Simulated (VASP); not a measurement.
# MnO (Fm-3m) in VASP: notebook

MnO is run at these levels: PBE, LDA; tasks: single point.

Everything below comes from runs of VASP 6.6.1. Logs are shortened: lines on timing, memory, paths and dates and some standing lists are left out, and cuts for length are marked.

## (1) The cell of the first run

It takes space group Fm-3m (No. 225, cubic). Conventional cell: a = 4.448 Å, b = 4.448 Å, c = 4.448 Å, α = 90.00°, β = 90.00°, γ = 90.00°. Mn (site symmetry m-3m) has 6 O at 2.22 Å within 2.9 Å. O (site symmetry m-3m) has 6 Mn at 2.22 Å within 2.9 Å.

## (2) Single point, PBE

Contents of INCAR:

```
  PREC = Accurate
  ENCUT = 520
  EDIFF = 1E-7
  ISMEAR = -1
  SIGMA = 0.05
  LREAL = False
  LASPH = True
  NELM = 60
  ALGO = Normal
  ISIF = 2
  LWAVE = False
  LCHARG = False
  GGA = PE
  NBANDS = 16
```

Contents of KPOINTS:

```
regular mesh
0
Gamma
  10 10 10
```

Contents of POSCAR:

```
MnO
1.0
    0.0000000000      2.2239077028      2.2239077028
    2.2239077028      0.0000000000      2.2239077028
    2.2239077028      2.2239077028      0.0000000000
Mn O
1 1
Direct
    0.0000000000      0.0000000000      0.0000000000
    0.5000000000      0.5000000000      0.5000000000
```

Potentials or basis: VASP PAW PBE potentials, release 64 (Mn_pv, O).

On the command line:

```console
$ cat potpaw_PBE.64/Mn_pv/POTCAR potpaw_PBE.64/O/POTCAR > POTCAR
$ mpirun -np 1 vasp_std > vasp.out
```

OUTCAR:

```text
PREC = Accurate
   ENCUT = 520
   EDIFF = 1E-7
   ISMEAR = -1
   LREAL = False
   LASPH = True
   NELM = 60
   ISIF = 2
   GGA = PE

 ion  position               nearest neighbor table
   1  0.000  0.000  0.000-   2 2.22   2 2.22   2 2.22   2 2.22   2 2.22   2 2.22
   2  0.500  0.500  0.500-   1 2.22   1 2.22   1 2.22   1 2.22   1 2.22   1 2.22

  LATTYP: Found a face centered cubic cell.
 ALAT       =     4.4478154056

  Lattice vectors:

 A1 = (   0.0000000000,   2.2239077028,   2.2239077028)
 A2 = (   2.2239077028,   0.0000000000,   2.2239077028)
 A3 = (   2.2239077028,   2.2239077028,   0.0000000000)

Analysis of symmetry for initial positions (statically):
=====================================================================
 Subroutine PRICEL returns:
 Original cell was already a primitive cell.

 Routine SETGRP: Setting up the symmetry group for a
 face centered cubic supercell.

 Subroutine GETGRP returns: Found 48 space group operations
 (whereof 48 operations were pure point group operations)
 out of a pool of 48 trial point group operations.

The static configuration has the point symmetry O_h .

Analysis of symmetry for dynamics (positions and initial velocities):
=====================================================================
 Subroutine PRICEL returns:
 Original cell was already a primitive cell.

 Routine SETGRP: Setting up the symmetry group for a
 face centered cubic supercell.

 Subroutine GETGRP returns: Found 48 space group operations
 (whereof 48 operations were pure point group operations)
 out of a pool of 48 trial point group operations.

The dynamic configuration has the point symmetry O_h .

 Subroutine INISYM returns: Found 48 space group operations
 (whereof 48 operations are pure point group operations),
 and found     1 'primitive' translations

----------------------------------------------------------------------------------------

                                     Primitive cell

  volume of cell :      21.9979

  direct lattice vectors                    reciprocal lattice vectors
     0.000000000  2.223907703  2.223907703    -0.224829474  0.224829474  0.224829474
     2.223907703  0.000000000  2.223907703     0.224829474 -0.224829474  0.224829474
     2.223907703  2.223907703  0.000000000     0.224829474  0.224829474 -0.224829474

  length of vectors
     3.145080435  3.145080435  3.145080435     0.389416073  0.389416073  0.389416073

  position of ions in fractional coordinates (direct lattice)
     0.000000000  0.000000000  0.000000000
     0.500000000  0.500000000  0.500000000

  ion indices of the primitive-cell ions
   primitive index   ion index
                 1           1
                 2           2

----------------------------------------------------------------------------------------

 KPOINTS: regular mesh

Automatic generation of k-mesh.
 Grid dimensions read from file:
 generate k-points for:   10   10   10

 Generating k-lattice:

  Cartesian coordinates                     Fractional coordinates (reciprocal lattice)
    -0.022482947  0.022482947  0.022482947     0.100000000  0.000000000  0.000000000
     0.022482947 -0.022482947  0.022482947     0.000000000  0.100000000  0.000000000
     0.022482947  0.022482947 -0.022482947     0.000000000  0.000000000  0.100000000

  Length of vectors
     0.038941607  0.038941607  0.038941607

  Shift w.r.t. Gamma in fractional coordinates (k-lattice)
     0.000000000  0.000000000  0.000000000

 Subroutine IBZKPT returns following result:
 ===========================================

 Found     47 irreducible k-points:

 Following reciprocal coordinates:
            Coordinates               Weight
  0.000000  0.000000  0.000000      1.000000
  0.100000  0.000000  0.000000      8.000000
  0.200000  0.000000  0.000000      8.000000
  0.300000  0.000000  0.000000      8.000000
  0.400000  0.000000  0.000000      8.000000
  0.500000  0.000000  0.000000      4.000000
[... 16 lines left out ...]
  0.300000  0.300000  0.000000      6.000000
  0.400000  0.300000  0.000000     24.000000
 [... further k-points ...]
   k-points           NKPTS =     47   k-points in BZ     NKDIM =     47   number of bands    NBANDS=     16
   number of dos      NEDOS =    301   number of ions     NIONS =      2
   total plane-waves  NPLWV =  13824
   dimension x,y,z NGX =    24 NGY =   24 NGZ =   24
   dimension x,y,z NGXF=    48 NGYF=   48 NGZF=   48
   ions per type =               1   1
   NGX,Y,Z   is equivalent  to a cutoff of  12.69, 12.69, 12.69 a.u.
   NGXF,Y,Z  is equivalent  to a cutoff of  25.37, 25.37, 25.37 a.u.
 SYSTEM =  unknown system
   PREC   = accura    normal or accurate (medium, high low for compatibility)
   ISTART =      0    job   : 0-new  1-cont  2-samecut
   ICHARG =      2    charge: 1-file 2-atom 10-const
   ISPIN  =      1    spin polarized calculation?
   LNONCOLLINEAR =      F non collinear calculations
   LSORBIT =      F    spin-orbit coupling
   LASPH  =      T    aspherical Exc in radial PAW
   ENCUT  =  520.0 eV  38.22 Ry    6.18 a.u.   5.85  5.85  5.85*2*pi/ulx,y,z
   NELM   =     60;   NELMIN=  2; NELMDL= -5     # of ELM steps
   EDIFF  = 0.1E-06   stopping-criterion for ELM
   LREAL  =      F    real-space projection
   EDIFFG = 0.1E-05   stopping-criterion for IOM
   NSW    =      0    number of steps for IOM
   IBRION =     -1    ionic relax: 0-MD 1-quasi-New 2-CG
   NFREE  =      0    steps in history (QN), initial steepest desc. (CG)
   ISIF   =      2    stress and relaxation
   ISYM   =      2    0-nonsym 1-usesym 2-fastsym
   POTIM  = 0.5000    time-step for ionic-motion
   TEBEG  =    0.0;   TEEND  =   0.0 temperature during run
   PSTRESS=    0.0 pullay stress
   NELECT =      19.0000    total number of electrons
   NUPDOWN=      -1.0000    fix difference up-down
   EMIN   =  10.00;   EMAX   =-10.00  energy-range for DOS
   EFERMI =   0.00;   METHOD = LEGACY
   ISMEAR =    -1;   SIGMA  =   0.05  broadening in eV -4-tet -1-fermi 0-gaus
   EFERMI_NEDOS =   21; number of points for ismear=-14 and -15
   IALGO  =     38    algorithm
   IMIX   =      4    mixing-type and parameters
     AMIX     =   0.40;   BMIX     =  1.00
     AMIX_MAG =   1.60;   BMIX_MAG =  1.00
  volume/ion in A,a.u.               =      11.00        74.22
  Fermi-wavevector in a.u.,A,eV,Ry     =   1.559071  2.946217 33.071721  2.430703
  Thomas-Fermi vector in A             =   2.662483
   LORBIT       =      0    0 simple, 1 ext, 2 COOP (PROOUT), +10 PAW based schemes
   GGA     = PE    functional components
[... 5 lines left out ...]
 non-spin polarized calculation
  energy-cutoff  :      520.00
  volume of cell :       22.00
 maximum number of plane-waves:       609
   NGX = 11   NGY = 11   NGZ = 11

 number of electron      18.9999991 magnetization

 Free energy of the ion-electron system (eV)
  ---------------------------------------------------
  ext. energy  EPLUGINS =         0.00000000
  ---------------------------------------------------
  free energy    TOTEN  =       -14.26159343 eV

  energy without entropy =      -14.19572477  energy(sigma->0) =      -14.22865910

 E-fermi :   7.0014     XC(G=0): -12.0024

 val. band max:        6.9991779320   @ k =   0.4000   0.3000   0.1000
 cond. band min:       7.0074542038   @ k =   0.3000   0.2000   0.0000
 fundamental gap:      0.0082762718
 Fermi energy:         7.0014043721

 k-point     1 :       0.0000    0.0000    0.0000
  band No.  band energies     occupation
      1     -41.0978      2.00000
      2     -41.0977      2.00000
      3     -41.0977      2.00000
      4     -13.1554      2.00000
      5       3.2716      2.00000
      6       3.2716      2.00000
[... 8 lines left out ...]
     15      24.3635      0.00000
     16      24.3635      0.00000

 k-point     2 :       0.1000    0.0000    0.0000
  band No.  band energies     occupation
      1     -41.1043      2.00000
      2     -41.0985      2.00000
      3     -41.0985      2.00000
      4     -13.0765      2.00000
      5       2.6603      2.00000
      6       3.0221      2.00000
[... 8 lines left out ...]
     15      24.0295      0.00000
     16      24.0295      0.00000

 k-point     3 :       0.2000    0.0000    0.0000
  band No.  band energies     occupation
      1     -41.1215      2.00000
      2     -41.1007      2.00000
      3     -41.1007      2.00000
      4     -12.8647      2.00000
      5       1.4911      2.00000
      6       2.5105      2.00000
[... 8 lines left out ...]
     15      22.8517      0.00000
     16      22.8517      0.00000

 k-point     4 :       0.3000    0.0000    0.0000
  band No.  band energies     occupation
      1     -41.1427      2.00000
      2     -41.1034      2.00000
      3     -41.1034      2.00000
      4     -12.5873      2.00000
      5       0.3825      2.00000
      6       2.0243      2.00000
[... 8 lines left out ...]
     15      21.4068      0.00000
     16      21.4068      0.00000
[... 324 lines left out ...]
 k-point    22 :      -0.2000    0.2000    0.0000
  band No.  band energies     occupation
      1     -41.1392      2.00000
      2     -41.1163      2.00000
      3     -41.1029      2.00000
      4     -12.5278      2.00000
      5       0.4338      2.00000
      6       1.8669      2.00000
[... 8 lines left out ...]
     15      18.6353      0.00000
     16      22.0757      0.00000

 k-point    23 :       0.3000    0.3000    0.0000
  band No.  band energies     occupation
      1     -41.1387      2.00000
      2     -41.1140      2.00000
      3     -41.1140      2.00000
      4     -12.5273      2.00000
      5       0.4390      2.00000
      6       2.4897      2.00000
[... 8 lines left out ...]
     15      19.1379      0.00000
     16      21.6172      0.00000

 k-point    24 :       0.4000    0.3000    0.0000
  band No.  band energies     occupation
      1     -41.1476      2.00000
      2     -41.1188      2.00000
      3     -41.1168      2.00000
      4     -12.3968      2.00000
      5       0.3108      2.00000
      6       2.1226      2.00000
[... 8 lines left out ...]
     15      18.3512      0.00000
     16      21.3967      0.00000

 [... further k-points ...]

------------------------ aborting loop because EDIFF is reached ----------------------------------------

  FORCE on cell =-STRESS in cart. coord.  units (eV):
  Direction    XX          YY          ZZ          XY          YZ          ZX
  --------------------------------------------------------------------------------------
  -------------------------------------------------------------------------------------
  Total       -4.6327745     -4.6327745     -4.6327745      0.0000000      0.0000000     -0.0000000
  in kB     -337.4205050   -337.4205050   -337.4205050      0.0000000      0.0000000     -0.0000000
  external PRESSURE =    -337.4205050 kB  Pullay stress =       0.0000000 kB

 VOLUME and BASIS-vectors are now :
 -----------------------------------------------------------------------------
  energy-cutoff  :      520.00
  volume of cell :       22.00
      direct lattice vectors                 reciprocal lattice vectors
     0.000000000  2.223907703  2.223907703    -0.224829474  0.224829474  0.224829474
     2.223907703  0.000000000  2.223907703     0.224829474 -0.224829474  0.224829474
     2.223907703  2.223907703  0.000000000     0.224829474  0.224829474 -0.224829474

 POSITION                                       TOTAL-FORCE (eV/Angst)
 -----------------------------------------------------------------------------------
      0.00000      0.00000      0.00000        -0.000000      0.000000      0.000000
      2.22391      2.22391      2.22391         0.000000      0.000000     -0.000000
 -----------------------------------------------------------------------------------
    total drift:                                0.000000     -0.000000     -0.000000

  FREE ENERGIE OF THE ION-ELECTRON SYSTEM (eV)
  ---------------------------------------------------
  free  energy   TOTEN  =       -14.2615934273 eV

  energy  without entropy=      -14.1957247720  energy(sigma->0) =      -14.22865910
```

Run time: 19 s. Hardware: 1 thread of Intel Xeon Platinum 8259CL at 2.50GHz (Skylake/Cascade Lake), shared host; peak memory 0.14 GiB.

What came out:

| Quantity | Value |
| --- | --- |
| Free energy | -14.2616 eV |
| Pressure | -33.7 GPa |

Caveat: an odd number of electrons without spin polarisation forces a metal; a magnetic or distorted state may lie lower; the run has no spin polarisation; semilocal functionals often make such compounds metallic where correlation or magnetic order opens a gap, which also shifts bond lengths.

## (3) Single point, PBE, collinear spin, ferromagnetic start

Contents of INCAR:

```
  PREC = Accurate
  ENCUT = 520
  EDIFF = 1E-6
  ISMEAR = -1
  SIGMA = 0.05
  LREAL = False
  LASPH = True
  NELM = 150
  ALGO = Normal
  ISIF = 2
  LWAVE = False
  LCHARG = False
  ISPIN = 2
  MAGMOM = -4.2 0
  LORBIT = 11
  LMAXMIX = 4
  GGA = PE
  NBANDS = 20
```

Contents of KPOINTS:

```
Automatic mesh
0
Gamma
  10 10 10
```

POSCAR is that of step 2.

Potentials or basis: VASP PAW PBE potentials, release 64 (Mn_pv, O).

On the command line:

```console
$ cat potpaw_PBE.64/Mn_pv/POTCAR potpaw_PBE.64/O/POTCAR > POTCAR
$ mpirun -np 1 vasp_std > vasp.out
```

Run time: 46 s. Hardware: 1 thread of Intel Xeon Platinum 8259CL at 2.50GHz (Skylake/Cascade Lake), shared host; peak memory 0.16 GiB.

It converged, with:

- Free energy: -16.4062 eV
- Pressure: 0.2 GPa
- Net moment: -4.79 μB per cell
- Site moments: Mn -4.35; O -0.20 μB
- Valence electrons inside the program's atomic spheres: Mn 11.35; O 4.98

Levels at points of the mesh, in eV from the Fermi level:
Spin up:
```
           k point  band 3  band 4  band 5  band 6  band 7  band 8  band 9  band 10  band 11  band 12
(0.00, 0.00, 0.00)  -45.69  -19.81   -3.34   -3.34   -3.34    0.76    0.76     0.76     0.80     1.38
(0.50, 0.00, 0.00)  -45.70  -18.85   -7.35   -4.83   -4.83    1.94    1.98     1.98     3.65     3.65
(0.50, 0.50, 0.00)  -45.72  -18.88   -6.40   -4.32   -4.32   -0.81    1.97     2.17     2.42     2.42
```
Spin down:
```
           k point  band 8  band 9  band 10  band 11  band 12  band 13  band 14  band 15  band 16  band 17
(0.00, 0.00, 0.00)   -3.22   -3.22    -3.22    -2.69    -2.69    -0.53    13.96    16.32    16.32    16.32
(0.50, 0.00, 0.00)   -2.33   -2.33    -1.89     0.20     0.20     3.47     7.72    11.87    11.87    18.45
(0.50, 0.50, 0.00)   -4.21   -2.27    -2.05    -2.05    -1.92     5.01     7.81    10.40    13.64    13.64
```

Caveat: a cell with one magnetic atom can't hold antiferromagnetic order, which such compounds often take; semilocal functionals often make such compounds metallic where correlation or magnetic order opens a gap, which also shifts bond lengths.

(Part 1 of 2 ends here.)
